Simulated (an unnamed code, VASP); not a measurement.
One calculation of Zn2CdS3, two programs

```
CELL_PARAMETERS angstrom
3.95011 0.00000 0.00000
-1.97506 3.42090 0.00000
0.00000 0.00000 9.77774
ATOMIC_POSITIONS crystal
Zn 0.33333 0.66667 0.99157
Zn 0.66667 0.33333 0.67536
Cd 0.00000 0.00000 0.32876
S 0.33333 0.66667 0.75078
S 0.66667 0.33333 0.43554
S 0.00000 0.00000 0.06798
```

Alike in both runs: task single point; functional revPBE; k mesh 12 × 12 × 4; no spin polarisation.

|  | VASP | unnamed code |
| --- | --- | --- |
| version | VASP 6.6.1 | unnamed code |
| potentials or method | VASP PAW PBE potentials, release 64 (Zn, Cd, S) | scalar-relativistic, plane waves, PAW |
| plane-wave cutoff (eV) | 500 | 420 |
| occupations | gaussian, width 0.01 eV | fixed |
| valence electrons in the cell | 54 | 62 |

VASP gave:

- gap on the k mesh at the Fermi level (eV): 1.54
- pressure (GPa): 1.9
- rms of the force components (eV/Å): 0.012

Task: Which values does the unnamed code return?

Result: gap on the k mesh at the Fermi level (eV): 1.54; pressure (GPa): 1.7; rms of the force components (eV/Å): 0.006.

VASP's potentials were made for PBE, not for revPBE. Atom by atom the forces differ by 0.008 eV/Å (rms over components). VASP's potentials hold 54 valence electrons a cell and the unnamed code's 62, so a difference there can come from the potentials and not from the codes.

Cost of the runs:

|  | VASP | unnamed code |
| --- | --- | --- |
| wall time | not given | 3.9 s |
| run on | 1 core | 4 threads |
| processor | Intel Xeon | AMD EPYC 9R45 (Zen 5) |
| launch command | `mpirun -np 1 vasp_std > vasp.out` | `dft run input.yaml --threads 4 --pin off --max-ram 8192MiB --backend cpu --events-out ev --progress --plain --runs-dir out` |

Each time is that of a single run on a shared host, so it is rough. A run may also have computed things that aren't shown. The unnamed code was a development build. These times show the scale of the cost.
